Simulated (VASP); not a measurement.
# NbAs (I4_1md) in VASP: further runs

The runs below take NbAs through single point, with PBE.

Everything below comes from runs of VASP 6.6.1. Logs are shortened: lines on timing, memory, paths and dates and some standing lists are left out, and cuts for length are marked.

## 1. The cell of the first run

Symmetry: I4_1md, No. 109, tetragonal system. The conventional cell has a = 3.473 Å, b = 3.473 Å, c = 11.749 Å, α = 90.00°, β = 90.00°, γ = 90.00°. Within 3.5 Å of Nb (site symmetry 2mm) lie 6 As at 2.63 to 2.64 Å and 8 Nb at 3.41 to 3.47 Å. As (site symmetry 2mm) has 6 Nb at 2.63 to 2.64 Å and 8 As at 3.41 to 3.47 Å within 3.5 Å.

## 2. Single point, PBE

Contents of INCAR:

```
SYSTEM = NbAs
PREC     = Accurate       ! precision mode
ENCUT    = 500            ! plane-wave cutoff, eV
EDIFF    = 1E-6           ! SCF threshold, eV
ISMEAR   = 0              ! smearing method
SIGMA    = 0.1            ! smearing width, eV
LREAL    = .FALSE.        ! projectors in reciprocal space
LASPH    = .TRUE.         ! aspherical terms in the spheres
NELM     = 120            ! most SCF steps
ALGO     = Normal         ! electronic algorithm
ISIF     = 2              ! what is computed and relaxed
LWAVE    = .FALSE.        ! write WAVECAR
LCHARG   = .TRUE.         ! write CHGCAR
GGA      = PE             ! functional
LELF     = .TRUE.         ! ELF
LVHAR    = .TRUE.       
NBANDS   = 46             ! bands
GGA_COMPAT= .FALSE.
```

Contents of KPOINTS:

```
regular mesh
0
G
  10 10 4
  0 0 0
```

Contents of POSCAR:

```
NbAs
1.0
    3.4734820513      0.0000000000      0.0000000000
    0.0000000000      3.4734820513      0.0000000000
    0.0000000000      0.0000000000     11.7491643384
Nb As
4 4
Direct
    0.5000000000      0.5000000000      0.9988964711
    0.5000000000      0.0000000000      0.2488964711
    0.0000000000      0.0000000000      0.4988964711
    0.0000000000      0.5000000000      0.7488964711
    0.0000000000      0.0000000000      0.9171035289
    0.0000000000      0.5000000000      0.1671035289
    0.5000000000      0.5000000000      0.4171035289
    0.5000000000      0.0000000000      0.6671035289
```

Potentials or basis: VASP PAW PBE potentials, release 64 (Nb_sv, As).

On the command line:

```sh
> cat potpaw_PBE.64/Nb_sv/POTCAR potpaw_PBE.64/As/POTCAR > POTCAR
> mpirun -np 1 vasp_std > vasp.out
```

OUTCAR:

```text
SYSTEM = NbAs
   PREC = Accurate
   ENCUT = 500
   EDIFF = 1E-6
   ISMEAR = 0
   LREAL = .FALSE.
   LASPH = .TRUE.
   NELM = 120
   ISIF = 2
   GGA = PE

 ion  position               nearest neighbor table
   1  0.500  0.500  0.999-   6 2.63   6 2.63   5 2.64   5 2.64   5 2.64   5 2.64
   2  0.500  0.000  0.249-   7 2.63   7 2.63   6 2.64   6 2.64   6 2.64   6 2.64
   3  0.000  0.000  0.499-   8 2.63   8 2.63   7 2.64   7 2.64   7 2.64   7 2.64
   4  0.000  0.500  0.749-   5 2.63   5 2.63   8 2.64   8 2.64   8 2.64   8 2.64
   5  0.000  0.000  0.917-   4 2.63   4 2.63   1 2.64   1 2.64   1 2.64   1 2.64
   6  0.000  0.500  0.167-   1 2.63   1 2.63   2 2.64   2 2.64   2 2.64   2 2.64
   7  0.500  0.500  0.417-   2 2.63   2 2.63   3 2.64   3 2.64   3 2.64   3 2.64
   8  0.500  0.000  0.667-   3 2.63   3 2.63   4 2.64   4 2.64   4 2.64   4 2.64

  LATTYP: Found a simple tetragonal cell.
 ALAT       =     3.4734820513
 C/A-ratio  =     3.3825320427

  Lattice vectors:

 A1 = (   3.4734820513,   0.0000000000,   0.0000000000)
 A2 = (   0.0000000000,   3.4734820513,   0.0000000000)
 A3 = (   0.0000000000,   0.0000000000,  11.7491643384)

Analysis of symmetry for initial positions (statically):
=====================================================================
 Subroutine PRICEL returns following result:

  LATTYP: Found a body centered tetragonal cell.
 ALAT       =     3.4734820513
 C/A-ratio  =     3.3825320427

  Lattice vectors:

 A1 = (  -1.7367410256,   1.7367410256,   5.8745821692)
 A2 = (   1.7367410257,  -1.7367410257,   5.8745821692)
 A3 = (   1.7367410256,   1.7367410257,  -5.8745821692)

   2 primitive cells build up your supercell.

 Routine SETGRP: Setting up the symmetry group for a
 simple tetragonal supercell.

 Subroutine GETGRP returns: Found  8 space group operations
 (whereof  4 operations were pure point group operations)
 out of a pool of 16 trial point group operations.

The static configuration has the point symmetry C_2v.
 The point group associated with its full space group is C_4v.

Analysis of symmetry for dynamics (positions and initial velocities):
=====================================================================
 Subroutine PRICEL returns following result:

  LATTYP: Found a body centered tetragonal cell.
 ALAT       =     3.4734820513
 C/A-ratio  =     3.3825320427

  Lattice vectors:

 A1 = (  -1.7367410256,   1.7367410256,   5.8745821692)
 A2 = (   1.7367410257,  -1.7367410257,   5.8745821692)
 A3 = (   1.7367410256,   1.7367410257,  -5.8745821692)

   2 primitive cells build up your supercell.

 Routine SETGRP: Setting up the symmetry group for a
 simple tetragonal supercell.

 Subroutine GETGRP returns: Found  8 space group operations
 (whereof  4 operations were pure point group operations)
 out of a pool of 16 trial point group operations.

The dynamic configuration has the point symmetry C_2v.
 The point group associated with its full space group is C_4v.

 Subroutine INISYM returns: Found  8 space group operations
 (whereof  4 operations are pure point group operations),
 and found     2 'primitive' translations

----------------------------------------------------------------------------------------

                                     Primitive cell

  volume of cell :      70.8773

  direct lattice vectors                    reciprocal lattice vectors
    -1.736741026  1.736741026  5.874582169    -0.000000000  0.287895543  0.085112436
     1.736741026 -1.736741026  5.874582169     0.287895543  0.000000000  0.085112436
     1.736741026  1.736741026 -5.874582169     0.287895543  0.287895543 -0.000000000

  length of vectors
     6.367358514  6.367358514  6.367358514     0.300213208  0.300213208  0.407145781

  position of ions in fractional coordinates (direct lattice)
     0.498896471  0.498896471  1.000000000
     0.248896471  0.748896471  0.500000000
     0.917103529  0.917103529  1.000000000
     0.667103529  0.167103529  0.500000000

  ion indices of the primitive-cell ions
   primitive index   ion index
                 1           1
                 2           2
                 3           7
                 4           6

----------------------------------------------------------------------------------------

 KPOINTS: regular mesh

Automatic generation of k-mesh.
 Grid dimensions read from file:
 generate k-points for:   10   10    4

 Generating k-lattice:

  Cartesian coordinates                     Fractional coordinates (reciprocal lattice)
     0.028789554  0.000000000  0.000000000     0.100000000  0.000000000  0.000000000
     0.000000000  0.028789554  0.000000000     0.000000000  0.100000000  0.000000000
     0.000000000  0.000000000  0.021278109     0.000000000  0.000000000  0.250000000

  Length of vectors
     0.028789554  0.028789554  0.021278109

  Shift w.r.t. Gamma in fractional coordinates (k-lattice)
     0.000000000  0.000000000  0.000000000

 Subroutine IBZKPT returns following result:
 ===========================================

 Found     63 irreducible k-points:

 Following reciprocal coordinates:
            Coordinates               Weight
  0.000000  0.000000  0.000000      1.000000
  0.100000  0.000000  0.000000      4.000000
  0.200000  0.000000  0.000000      4.000000
  0.300000  0.000000  0.000000      4.000000
  0.400000  0.000000  0.000000      4.000000
  0.500000  0.000000  0.000000      2.000000
[... 16 lines left out ...]
  0.100000  0.000000  0.250000      8.000000
  0.200000  0.000000  0.250000      8.000000
 [... further k-points ...]
   k-points           NKPTS =     63   k-points in BZ     NKDIM =     63   number of bands    NBANDS=     46
   number of dos      NEDOS =    301   number of ions     NIONS =      8
   total plane-waves  NPLWV =  70560
   dimension x,y,z NGX =    28 NGY =   28 NGZ =   90
   dimension x,y,z NGXF=    56 NGYF=   56 NGZF=  180
   ions per type =               4   4
   NGX,Y,Z   is equivalent  to a cutoff of  13.40, 13.40, 12.73 a.u.
   NGXF,Y,Z  is equivalent  to a cutoff of  26.80, 26.80, 25.47 a.u.
 SYSTEM =  NbAs
   PREC   = accura    normal or accurate (medium, high low for compatibility)
   ISTART =      0    job   : 0-new  1-cont  2-samecut
   ICHARG =      2    charge: 1-file 2-atom 10-const
   ISPIN  =      1    spin polarized calculation?
   LNONCOLLINEAR =      F non collinear calculations
   LSORBIT =      F    spin-orbit coupling
   LASPH  =      T    aspherical Exc in radial PAW
   ENCUT  =  500.0 eV  36.75 Ry    6.06 a.u.   6.33  6.33 21.42*2*pi/ulx,y,z
   NELM   =    120;   NELMIN=  2; NELMDL= -5     # of ELM steps
   EDIFF  = 0.1E-05   stopping-criterion for ELM
   LREAL  =      F    real-space projection
   EDIFFG = 0.1E-04   stopping-criterion for IOM
   NSW    =      0    number of steps for IOM
   IBRION =     -1    ionic relax: 0-MD 1-quasi-New 2-CG
   NFREE  =      0    steps in history (QN), initial steepest desc. (CG)
   ISIF   =      2    stress and relaxation
   ISYM   =      2    0-nonsym 1-usesym 2-fastsym
   POTIM  = 0.5000    time-step for ionic-motion
   TEBEG  =    0.0;   TEEND  =   0.0 temperature during run
   PSTRESS=    0.0 pullay stress
   NELECT =      72.0000    total number of electrons
   NUPDOWN=      -1.0000    fix difference up-down
   EMIN   =  10.00;   EMAX   =-10.00  energy-range for DOS
   EFERMI =   0.00;   METHOD = LEGACY
   ISMEAR =     0;   SIGMA  =   0.10  broadening in eV -4-tet -1-fermi 0-gaus
   EFERMI_NEDOS =   21; number of points for ismear=-14 and -15
   IALGO  =     38    algorithm
   IMIX   =      4    mixing-type and parameters
     AMIX     =   0.40;   BMIX     =  1.00
     AMIX_MAG =   1.60;   BMIX_MAG =  1.00
  volume/ion in A,a.u.               =      17.72       119.58
  Fermi-wavevector in a.u.,A,eV,Ry     =   1.306191  2.468343 23.213369  1.706134
  Thomas-Fermi vector in A             =   2.437009
   LORBIT       =      0    0 simple, 1 ext, 2 COOP (PROOUT), +10 PAW based schemes
   GGA     = PE    functional components
   LHFCALC =     F    Hartree Fock is set to
   AEXX    =    0.0000 exact exchange contribution
   IVDW    =     0    specifies the selected vdW correction
   LEPSILON=     F    determine dielectric tensor
   LRPA    =     F    only Hartree local field effects (RPA)
 non-spin polarized calculation
 Gauss-broadening in eV      SIGMA  =   0.10
  energy-cutoff  :      500.00
  volume of cell :      141.75
 maximum number of plane-waves:      3640
 NGX is ok and might be reduce to    28

 number of electron      72.0000002 magnetization

 Free energy of the ion-electron system (eV)
  ---------------------------------------------------
  ext. energy  EPLUGINS =         0.00000000
  ---------------------------------------------------
  free energy    TOTEN  =       -65.05587544 eV

  energy without entropy =      -65.04619244  energy(sigma->0) =      -65.05103394

 E-fermi :   9.4054     XC(G=0): -11.7592

 val. band max:        9.3795871615   @ k =   0.5000   0.0000   0.2500
 cond. band min:       9.4128539064   @ k =   0.5000   0.0000   0.2500
 fundamental gap:      0.0332667449
 Fermi energy:         9.4054006530

 k-point     1 :       0.0000    0.0000    0.0000
  band No.  band energies     occupation
      1     -45.7587      2.00000
      2     -45.7457      2.00000
      3     -45.7457      2.00000
      4     -45.7327      2.00000
      5     -21.9495      2.00000
      6     -21.8664      2.00000
[... 38 lines left out ...]
     45      12.3253      0.00000
     46      12.5124      0.00000

 k-point     2 :       0.1000    0.0000    0.0000
  band No.  band energies     occupation
      1     -45.7573      2.00000
      2     -45.7450      2.00000
      3     -45.7443      2.00000
      4     -45.7320      2.00000
      5     -21.9454      2.00000
      6     -21.8895      2.00000
[... 1070 lines left out ...]
 k-point    24 :       0.2000    0.0000    0.2500
  band No.  band energies     occupation
      1     -45.7528      2.00000
      2     -45.7466      2.00000
      3     -45.7374      2.00000
      4     -45.7311      2.00000
      5     -21.9462      2.00000
      6     -21.9420      2.00000
[... 38 lines left out ...]
     45      12.2891      0.00000
     46      12.4588      0.00000

 [... further k-points ...]

------------------------ aborting loop because EDIFF is reached ----------------------------------------

  FORCE on cell =-STRESS in cart. coord.  units (eV):
  Direction    XX          YY          ZZ          XY          YZ          ZX
  --------------------------------------------------------------------------------------
  -------------------------------------------------------------------------------------
  Total        0.0129874      0.0129874      0.0796803      0.0000000      0.0000000      0.0000000
  in kB        0.1467901      0.1467901      0.9005846      0.0000000      0.0000000      0.0000000
  external PRESSURE =       0.3980549 kB  Pullay stress =       0.0000000 kB

 VOLUME and BASIS-vectors are now :
 -----------------------------------------------------------------------------
  energy-cutoff  :      500.00
  volume of cell :      141.75
      direct lattice vectors                 reciprocal lattice vectors
     3.473482051  0.000000000  0.000000000     0.287895543  0.000000000  0.000000000
     0.000000000  3.473482051  0.000000000     0.000000000  0.287895543  0.000000000
     0.000000000  0.000000000 11.749164338     0.000000000  0.000000000  0.085112436

 POSITION                                       TOTAL-FORCE (eV/Angst)
 -----------------------------------------------------------------------------------
      1.73674      1.73674     11.73620        -0.000000      0.000000      0.000003
      1.73674      0.00000      2.92433         0.000000     -0.000000      0.000003
      0.00000      0.00000      5.86162        -0.000000     -0.000000      0.000003
      0.00000      1.73674      8.79891        -0.000000     -0.000000      0.000003
      0.00000      0.00000     10.77520        -0.000000     -0.000000     -0.000003
      0.00000      1.73674      1.96333        -0.000000     -0.000000     -0.000003
      1.73674      1.73674      4.90062        -0.000000     -0.000000     -0.000003
      1.73674      0.00000      7.83791        -0.000000     -0.000000     -0.000003
 -----------------------------------------------------------------------------------
    total drift:                                0.000000      0.000000      0.000042

  FREE ENERGIE OF THE ION-ELECTRON SYSTEM (eV)
  ---------------------------------------------------
  free  energy   TOTEN  =       -65.0558754448 eV

  energy  without entropy=      -65.0461924429  energy(sigma->0) =      -65.05103394
```

It took 9.2 min on 1 thread of Oxide Virtual Turin-like, shared host; peak memory 0.41 GiB.

What came out:

```
Free energy            : -65.0559 eV
Pressure               : 0.0 GPa
Band gap on the k mesh : zero (bands 36 and 37 overlap by 0.02 eV)
```

Levels at points of the mesh, in eV from the Fermi level:
| k point | band 32 | band 33 | band 34 | band 35 | band 36 | band 37 | band 38 | band 39 | band 40 | band 41 |
| --- | --- | --- | --- | --- | --- | --- | --- | --- | --- | --- |
| (0.00, 0.00, 0.00) | -1.64 | -1.35 | -1.35 | -0.54 | -0.54 | 0.68 | 0.95 | 0.95 | 1.24 | 1.90 |
| (0.50, 0.00, 0.00) | -1.82 | -1.38 | -1.38 | -0.04 | -0.04 | 0.02 | 0.02 | 1.32 | 1.32 | 2.06 |
| (0.50, 0.50, 0.00) | -2.76 | -0.59 | -0.59 | -0.59 | -0.59 | 2.35 | 2.35 | 2.35 | 2.35 | 2.61 |
| (0.00, 0.00, 0.50) | -1.94 | -0.93 | -0.93 | -0.93 | -0.93 | 0.76 | 0.76 | 1.15 | 1.15 | 2.36 |
| (0.50, 0.00, 0.50) | -1.78 | -1.35 | -1.35 | -0.07 | -0.07 | 0.06 | 0.06 | 1.17 | 1.17 | 2.08 |
| (0.50, 0.50, 0.50) | -2.78 | -0.58 | -0.58 | -0.58 | -0.58 | 2.37 | 2.37 | 2.37 | 2.37 | 2.57 |

## 3. Single point, PBE (biaxial strain in the a-b plane: +6.0 %)

Edit INCAR of step 2 so:

```diff
@@ -12,6 +12,4 @@
 LWAVE    = .FALSE.        ! write WAVECAR
-LCHARG   = .TRUE.         ! write CHGCAR
+LCHARG   = .FALSE.        ! write CHGCAR
 GGA      = PE             ! functional
-LELF     = .TRUE.         ! ELF
-LVHAR    = .TRUE.       
 NBANDS   = 46             ! bands
```

KPOINTS is that of step 2.

Contents of POSCAR:

```
NbAs
1.0
    3.6818909744      0.0000000000      0.0000000000
    0.0000000000      3.6818909744      0.0000000000
    0.0000000000      0.0000000000     11.3261944222
Nb As
4 4
Direct
    0.5000000000      0.5000000000      0.9972731502
    0.5000000000      0.0000000000      0.2472731502
    0.0000000000      0.0000000000      0.4972731502
    0.0000000000      0.5000000000      0.7472731502
    0.0000000000      0.0000000000      0.9187268498
    0.0000000000      0.5000000000      0.1687268498
    0.5000000000      0.5000000000      0.4187268498
    0.5000000000      0.0000000000      0.6687268498
```

Potentials or basis: VASP PAW PBE potentials, release 64 (Nb_sv, As).

On the command line:

```sh
> cat potpaw_PBE.64/Nb_sv/POTCAR potpaw_PBE.64/As/POTCAR > POTCAR
> mpirun -np 1 vasp_std > vasp.out
```

Wall time 9.3 min (1 thread of Oxide Virtual Turin-like, shared host); peak memory 0.42 GiB.

The run converged. Its results:

```
Free energy            : -64.1769 eV
Pressure               : -11.7 GPa
Largest force          : 0.013 eV/Å
Band gap on the k mesh : zero (bands 36 and 37 overlap by 0.05 eV)
```

Forces in eV/Å, atoms in the order of the input:
```
Nb   0.000  0.000 -0.013
Nb   0.000  0.000 -0.013
Nb   0.000  0.000 -0.013
Nb   0.000  0.000 -0.013
As   0.000  0.000  0.013
As   0.000  0.000  0.013
As   0.000  0.000  0.013
As   0.000  0.000  0.013
```

Stress tensor (GPa, compression positive):
```
-16.19   0.00   0.00
  0.00 -16.19   0.00
  0.00   0.00  -2.63
```

Levels at points of the mesh, in eV from the Fermi level:
```tsv
k point	band 34	band 35	band 36	band 37	band 38	band 39
(0.00, 0.00, 0.00)	-1.01	-1.01	-0.96	0.28	0.63	0.63
(0.50, 0.00, 0.00)	-1.00	-0.20	-0.20	0.38	0.38	1.33
(0.50, 0.50, 0.00)	-0.69	-0.69	-0.69	1.73	1.73	1.73
(0.00, 0.00, 0.50)	-1.21	-1.20	-1.20	0.38	0.38	0.90
(0.50, 0.00, 0.50)	-0.89	-0.04	-0.04	0.28	0.28	1.11
(0.50, 0.50, 0.50)	-0.69	-0.69	-0.69	1.75	1.75	1.75
```

Caveat: the cell differs from its parent crystal (biaxial strain in the a-b plane: +6.0 %); the stress differs along the axes, from -16 to -3 GPa.

The gap in the log of VASP goes by the Fermi energy; the results here count the filled bands.